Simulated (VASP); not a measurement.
Write the native input for VASP 6.6.1 that does the following.

```yaml
Task: single point
Functional: PBEsol
Potentials_or_basis: VASP PAW PBE potentials, release 64 (Ni)
Cutoff: 520 eV
k_mesh: 26 × 26 × 26
Occupations: fermi-dirac, width 0.1 eV
Spin: no spin polarisation
Dipole_correction: no
Further_INCAR_settings: ALGO = Normal; EDIFF = 1e-06; NBANDS = 11
```

The structure of Ni lies in POSCAR:

```
Ni
1.0
    0.0000000000      1.6575022425      1.6575022425
    1.6575022425      0.0000000000      1.6575022425
    1.6575022425      1.6575022425      0.0000000000
Ni
1
Direct
    0.0000000000      0.0000000000      0.0000000000
```

This cell differs from its parent crystal: volume scaled by 0.88.

One way to write it, as run:

INCAR

```
SYSTEM = Ni
PREC     = Accurate       ! precision mode
ENCUT    = 520            ! plane-wave cutoff, eV
EDIFF    = 1E-6           ! SCF threshold, eV
ISMEAR   = -1             ! smearing method
SIGMA    = 0.1            ! smearing width, eV
LREAL    = .FALSE.        ! projectors in reciprocal space
LASPH    = .TRUE.         ! aspherical terms in the spheres
NELM     = 60             ! most SCF steps
ALGO     = Normal         ! electronic algorithm
ISIF     = 2              ! what is computed and relaxed
LWAVE    = .FALSE.        ! write WAVECAR
LCHARG   = .TRUE.         ! write CHGCAR
GGA      = PS             ! functional
LELF     = .TRUE.         ! ELF
LVHAR    = .TRUE.       
NBANDS   = 11             ! bands
```

KPOINTS

```
regular mesh
0
G
  26 26 26
  0 0 0
```

Potentials or basis: VASP PAW PBE potentials, release 64 (Ni).

Launch:

```sh
$ cat potpaw_PBE.64/Ni/POTCAR > POTCAR
$ mpirun -np 1 vasp_std > vasp.out
```

Results of the run:

- Pressure: 40.0 GPa
- Band gap on the k mesh: zero (band 5 reaches 12.03 eV, above the bottom of band 6 at 10.77 eV)

Caveat: the PAW data sets were made with another functional, which shifts forces and pressure a little; the run has no spin polarisation.

Wall time 26 s on 1 thread of AMD EPYC 9R45 96-Core Processor (Zen 5), with other jobs on the host, peak memory 0.13 GiB.
